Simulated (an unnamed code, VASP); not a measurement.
**Two plane-wave programs on TaN**

Contents of INCAR:

```
SYSTEM = TaN
  ALGO = Normal
  EDIFF = 1E-6
  ENCUT = 700
  GGA = PE
  GGA_COMPAT = .FALSE.
  ISIF = 2
  ISMEAR = 0
  LASPH = .TRUE.
  LCHARG = .FALSE.
  LREAL = .FALSE.
  LWAVE = .FALSE.
  NBANDS = 16
  NELM = 120
  PREC = Accurate
  SIGMA = 0.15
```

File KPOINTS:

```
k-points
0
G
  20 20 20
  0 0 0
```

Contents of POSCAR:

```
TaN
1.0
   -0.1302332568      2.1151677224      2.1151677224
    2.1151677224     -0.1302332568      2.1151677224
    2.1151677224      2.1151677224     -0.1302332568
Ta N
1 1
Direct
    0.5000000000      0.5000000000      0.5000000000
    0.0000000000      0.0000000000      0.0000000000
```

Input for the unnamed code:

```yaml
crystal:
  lattice:
    - [-0.1302332568, 2.1151677224, 2.1151677224]
    - [2.1151677224, -0.1302332568, 2.1151677224]
    - [2.1151677224, 2.1151677224, -0.1302332568]
  atoms:
    - { symbol: Ta, position: [0.5, 0.5, 0.5] }
    - { symbol: "N", position: [0.0, 0.0, 0.0] }
basis:
  ecutwfc: 520.0
kpoints:
  mp_grid: { grid: [20, 20, 20] }
hamiltonian:
  xc: pbe
  pseudopotentials: { kind: paw, paw: { folder: soft_1 } }
scf:
  occupations: { method: gaussian, width: 0.15 }
output:
  forces: true
  stress: true
  eigenvalues: true
```

Alike in both runs: task single point; functional PBE; k mesh 20 × 20 × 20; occupations gaussian, width 0.15 eV; no spin polarisation.

```csv
,VASP,unnamed code
version,VASP 6.6.1,unnamed code
potentials or method,"VASP PAW PBE potentials, release 64 (Ta_sv_GW, N)","scalar-relativistic, plane waves, PAW"
plane-wave cutoff (eV),700,520
valence electrons in the cell,18,18
```

VASP gave:

```
gap on the k mesh at the Fermi level (eV)                     : none
pressure (GPa)                                                : 15.3
traceless stress, the component that is largest in VASP (GPa) : 4.69
```

**Question.** Estimate the unnamed code's values.

**Answer.** gap on the k mesh at the Fermi level (eV): none; pressure (GPa): 15.0; traceless stress, the component that is largest in VASP (GPa): 4.74.

A gap of «none» marks a metal or a gap that the smearing closes.

Neither program's run includes spin-orbit coupling.

Run times:

- unnamed code: 32 s of wall time on 1 thread of an Arm Neoverse N1, started by `dft run input.yaml --threads 1 --pin off --max-ram 2048MiB --backend cpu --events-out ev --progress --plain --runs-dir out`.

Each time is that of a single run on a shared host, so it is rough. A time includes anything else that the run computed. The unnamed code was a development build.
